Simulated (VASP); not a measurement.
# Sc (Fd-3m) in VASP: a series of runs, part 2 of 2

VASP 6.6.1.

### Step 6. Single point, PBE (26.50 Å³/atom)

This run uses another cell than the first one, of 26.50 Å³/atom.

The input, INCAR:

```
SYSTEM = Sc
ALGO = Normal
EDIFF = 1E-7
ENCUT = 520
GGA = PE
ISIF = 2
ISMEAR = -1
LASPH = .True.
LCHARG = .False.
LREAL = .False.
LWAVE = .False.
NBANDS = 18
NELM = 60
PREC = Accurate
SIGMA = 0.08
```

The input, KPOINTS:

```
k-points
0
Gamma
  12 12 12
  0 0 0
```

The input, POSCAR:

```
Sc
1.0
    0.0000000000      2.9814243479      2.9814243479
    2.9814243479      0.0000000000      2.9814243479
    2.9814243479      2.9814243479      0.0000000000
Sc
2
Direct
   -0.1250000000     -0.1250000000     -0.1250000000
    0.1250000000      0.1250000000      0.1250000000
```

Potentials or basis: VASP PAW PBE potentials, release 64 (Sc_sv).

Command:

```console
> cat potpaw_PBE.64/Sc_sv/POTCAR > POTCAR
> mpirun -np 1 vasp_std > vasp.out
```

OUTCAR:

```text
SYSTEM = Sc
   EDIFF = 1E-7
   ENCUT = 520
   GGA = PE
   ISIF = 2
   ISMEAR = -1
   LASPH = .True.
   LREAL = .False.
   NELM = 60
   PREC = Accurate

 ion  position               nearest neighbor table
   1  0.875  0.875  0.875-   2 2.58   2 2.58   2 2.58   2 2.58
   2  0.125  0.125  0.125-   1 2.58   1 2.58   1 2.58   1 2.58

  LATTYP: Found a face centered cubic cell.
 ALAT       =     5.9628486958

  Lattice vectors:

 A1 = (   0.0000000000,   2.9814243479,   2.9814243479)
 A2 = (   2.9814243479,   0.0000000000,   2.9814243479)
 A3 = (   2.9814243479,   2.9814243479,   0.0000000000)

Analysis of symmetry for initial positions (statically):
=====================================================================
 Subroutine PRICEL returns:
 Original cell was already a primitive cell.

 Routine SETGRP: Setting up the symmetry group for a
 face centered cubic supercell.

 Subroutine GETGRP returns: Found 48 space group operations
 (whereof 12 operations were pure point group operations)
 out of a pool of 48 trial point group operations.

The static configuration has the point symmetry D_3d.
 The point group associated with its full space group is O_h .

Analysis of symmetry for dynamics (positions and initial velocities):
=====================================================================
 Subroutine PRICEL returns:
 Original cell was already a primitive cell.

 Routine SETGRP: Setting up the symmetry group for a
 face centered cubic supercell.

 Subroutine GETGRP returns: Found 48 space group operations
 (whereof 12 operations were pure point group operations)
 out of a pool of 48 trial point group operations.

The dynamic configuration has the point symmetry D_3d.
 The point group associated with its full space group is O_h .

 Subroutine INISYM returns: Found 48 space group operations
 (whereof 12 operations are pure point group operations),
 and found     1 'primitive' translations

[... 110 lines left out ...]
   EFERMI_NEDOS =   21; number of points for ismear=-14 and -15
   IALGO  =     38    algorithm
   IMIX   =      4    mixing-type and parameters
     AMIX     =   0.40;   BMIX     =  1.00
     AMIX_MAG =   1.60;   BMIX_MAG =  1.00
  volume/ion in A,a.u.               =      26.50       178.84
  Fermi-wavevector in a.u.,A,eV,Ry     =   1.221186  2.307708 20.290314  1.491296
  Thomas-Fermi vector in A             =   2.356377
   LORBIT       =      0    0 simple, 1 ext, 2 COOP (PROOUT), +10 PAW based schemes
   GGA     = PE    functional components
   LHFCALC =     F    Hartree Fock is set to
   AEXX    =    0.0000 exact exchange contribution
   IVDW    =     0    specifies the selected vdW correction
   LEPSILON=     F    determine dielectric tensor
   LRPA    =     F    only Hartree local field effects (RPA)
 non-spin polarized calculation
  energy-cutoff  :      520.00
  volume of cell :       53.00
 maximum number of plane-waves:      1458
   NGX = 15   NGY = 15   NGZ = 15

 number of electron      22.0000007 magnetization

 Free energy of the ion-electron system (eV)
  ---------------------------------------------------
  ext. energy  EPLUGINS =         0.00000000
  ---------------------------------------------------
  free energy    TOTEN  =        -8.38413894 eV

  energy without entropy =       -8.29572333  energy(sigma->0) =       -8.33993113

 E-fermi :   3.0596     XC(G=0):  -9.3675

 val. band max:        3.0486414570   @ k =   0.4167   0.3333   0.0833
 cond. band min:       3.0942088270   @ k =   0.4167   0.2500   0.0833
 fundamental gap:      0.0455673700
 Fermi energy:         3.0595748276

 k-point     1 :       0.0000    0.0000    0.0000
  band No.  band energies     occupation
      1     -46.6322      2.00000
      2     -46.1074      2.00000
      3     -25.4864      2.00000
      4     -25.4864      2.00000
      5     -25.4864      2.00000
      6     -24.7275      2.00000
[... 481 lines left out ...]
      5     -25.3872      2.00000
      6     -24.8351      2.00000
[... 10 lines left out ...]
     17       5.8319      0.00000
     18       6.7982      0.00000

 [... further k-points ...]

------------------------ aborting loop because EDIFF is reached ----------------------------------------

  FORCE on cell =-STRESS in cart. coord.  units (eV):
  Direction    XX          YY          ZZ          XY          YZ          ZX
  --------------------------------------------------------------------------------------
  -------------------------------------------------------------------------------------
  Total        1.3536064      1.3536064      1.3536064     -0.0000000     -0.0000000      0.0000000
  in kB       40.9167941     40.9167941     40.9167941     -0.0000000     -0.0000000      0.0000000
  external PRESSURE =      40.9167941 kB  Pullay stress =       0.0000000 kB

 VOLUME and BASIS-vectors are now :
 -----------------------------------------------------------------------------
  energy-cutoff  :      520.00
  volume of cell :       53.00
      direct lattice vectors                 reciprocal lattice vectors
     0.000000000  2.981424348  2.981424348    -0.167705077  0.167705077  0.167705077
     2.981424348  0.000000000  2.981424348     0.167705077 -0.167705077  0.167705077
     2.981424348  2.981424348  0.000000000     0.167705077  0.167705077 -0.167705077

 POSITION                                       TOTAL-FORCE (eV/Angst)
 -----------------------------------------------------------------------------------
      5.21749      5.21749      5.21749        -0.000000      0.000000      0.000000
      0.74536      0.74536      0.74536         0.000000     -0.000000     -0.000000
 -----------------------------------------------------------------------------------
    total drift:                                0.000000      0.000000     -0.000000

  FREE ENERGIE OF THE ION-ELECTRON SYSTEM (eV)
  ---------------------------------------------------
  free  energy   TOTEN  =        -8.3841389405 eV

  energy  without entropy=       -8.2957233277  energy(sigma->0) =       -8.33993113
```

stdout:

```text
POSCAR found type information on POSCAR Sc
 POSCAR found :  1 types and       2 ions
 scaLAPACK will be used
 LDA part: xc-table for (Slater+PW92), standard interpolation
 POSCAR, INCAR and KPOINTS ok, starting setup
 FFT: planning ... GRIDC
 FFT: planning ... GRID_SOFT
 FFT: planning ... GRID
 WAVECAR not read
 entering main loop
```

Wall time 26 s (1 thread of Intel Xeon 8481C, shared host); peak memory 0.21 GiB.

Results:

```yaml
Free_energy: -8.3841 eV
Pressure: 4.1 GPa
Band_gap_on_the_k_mesh: zero (bands 11 and 12 overlap by 0.78 eV)
```

Levels at points of the mesh, in eV from the Fermi level:
| k point | band 9 | band 10 | band 11 | band 12 | band 13 | band 14 |
| --- | --- | --- | --- | --- | --- | --- |
| (0.00, 0.00, 0.00) | -4.41 | -0.20 | -0.20 | 0.37 | 0.37 | 0.37 |
| (0.50, 0.00, 0.00) | -1.58 | -1.22 | -0.23 | -0.23 | 0.43 | 0.43 |
| (0.50, 0.50, 0.00) | -1.49 | -1.49 | 0.46 | 0.46 | 0.55 | 0.55 |

Caveat: the cell stands under pressure.

### Step 7. Overview

| cell | gap on the mesh (eV) | pressure (GPa) |
| --- | --- | --- |
| a = 4.494 Å, angles 60.0°, 2 atoms | none | 0.9 |
| a = 3.897 Å, angles 60.0°, 2 atoms | none | 8.9 |
| a = 4.063 Å, angles 60.0°, 2 atoms | none | 5.9 |
| a = 3.715 Å, angles 60.0°, 2 atoms | none | 16.0 |
| a = 4.216 Å, angles 60.0°, 2 atoms | none | 4.1 |

Alike in all rows: task single point; level PBE; potentials or basis VASP PAW PBE potentials, release 64 (Sc_sv); no spin polarisation; k mesh 12 × 12 × 12; cutoff (eV) 520; smearing fermi-dirac 0.08 eV.

Caveats: the cell stands under pressure (at least some runs).

Absolute energies hang on the potentials; compare differences alone.

The gap in the log of VASP goes by the Fermi energy; the results here count the filled bands.